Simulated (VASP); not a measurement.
A run of VASP 6.6.1 is set up as follows.

File INCAR:

```
SYSTEM = BaB3
  PREC = Accurate
  ENCUT = 500
  EDIFF = 1E-6
  ISMEAR = 0
  SIGMA = 0.1
  LREAL = .FALSE.
  LASPH = .TRUE.
  NELM = 120
  ALGO = Normal
  ISIF = 2
  LWAVE = .FALSE.
  LCHARG = .FALSE.
  GGA = PE
  NBANDS = 18
  GGA_COMPAT = .FALSE.
```

The input KPOINTS:

```
regular mesh
0
G
  6 6 6
  0 0 0
```

File POSCAR:

```
BaB3
1.0
    0.0000000000      3.1947502834      3.1947502834
    3.1947502834      0.0000000000      3.1947502834
    3.1947502834      3.1947502834      0.0000000000
Ba B
1 3
Direct
    0.0000000000      0.0000000000      0.0000000000
    0.5000000000      0.5000000000      0.5000000000
    0.2500000000      0.2500000000      0.2500000000
    0.7500000000      0.7500000000      0.7500000000
```

Potentials or basis: VASP PAW PBE potentials, release 64 (Ba_sv, B).

Launch:

```console
$ cat potpaw_PBE.64/Ba_sv/POTCAR potpaw_PBE.64/B/POTCAR > POTCAR
$ mpirun -np 1 vasp_std > vasp.out
```

**Question.** Predict the band gap on the k mesh.

**Answer.** Zero (an odd number of electrons rules out a gap without spin polarisation).

**Question.** What does it give for the pressure?

**Answer.** -0.4 GPa.

Caveat: spin-orbit coupling is left out, which moves the levels of the heavy elements; an odd number of electrons without spin polarisation forces a metal; a magnetic or distorted state may lie lower.

Time and hardware: the PBE single point behind this (4 atoms in its input) took 11 s (wall time) on one MPI rank of Intel Xeon (Emerald Rapids). The host was shared with other jobs.
